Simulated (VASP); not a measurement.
Runs of VASP 6.6.1 on CrTeSe. The structure is that of space group P3m1 (No. 156), or close to it. The cells are those of the table. 

```csv
level,cell,smearing,gap on the mesh (eV),largest force (eV/Å)
PBE,"a = 3.352, b = 3.352, c = 30.753 Å, angles 90.0, 90.0, 120.0°, 3 atoms",fermi-dirac 0.02 eV,(a),0.28
r2SCAN,"a = 3.217, b = 3.217, c = 30.753 Å, angles 90.0, 90.0, 120.0°, 3 atoms",gaussian 0.01 eV,0.88,0.01
PBE,"a = 3.318, b = 3.318, c = 30.753 Å, angles 90.0, 90.0, 120.0°, 3 atoms",fermi-dirac 0.02 eV,0.67,(c)
r2SCAN,"a = 3.318, b = 3.318, c = 30.753 Å, angles 90.0, 90.0, 120.0°, 3 atoms",gaussian 0.01 eV,0.70,0.01
PBE,"a = 3.217, b = 3.217, c = 30.753 Å, angles 90.0, 90.0, 120.0°, 3 atoms",fermi-dirac 0.02 eV,(b),0.33
```

Alike in all rows: task single point; potentials or basis VASP PAW PBE potentials, release 64 (Cr_pv, Se, Te); no spin polarisation; k mesh 12 × 12 × 1; cutoff (eV) 520.

Problem. Fill in the values left out.

Solution. (a) 0.56; (b) 0.84; (c) 0.29.

Caveats: spin-orbit coupling is left out, which moves the levels of the heavy elements; the PAW data sets were made with another functional, which shifts forces and pressure a little (some runs).

A k mesh can miss the band edges, and the runs leave out spin-orbit coupling on Se, Te.

Wall-clock times with 3 atoms in the input: PBE single point (3 runs), 73 s to 2.1 min each; r2SCAN single point (2 runs), 3.8 to 8.5 min each. They ran on one MPI rank of Intel Xeon 6975P-C (Granite Rapids). Launch command: `mpirun -np 1 vasp_std > vasp.out`. The times give a sense of scale, and aren't a controlled comparison. The hosts were shared with other jobs.
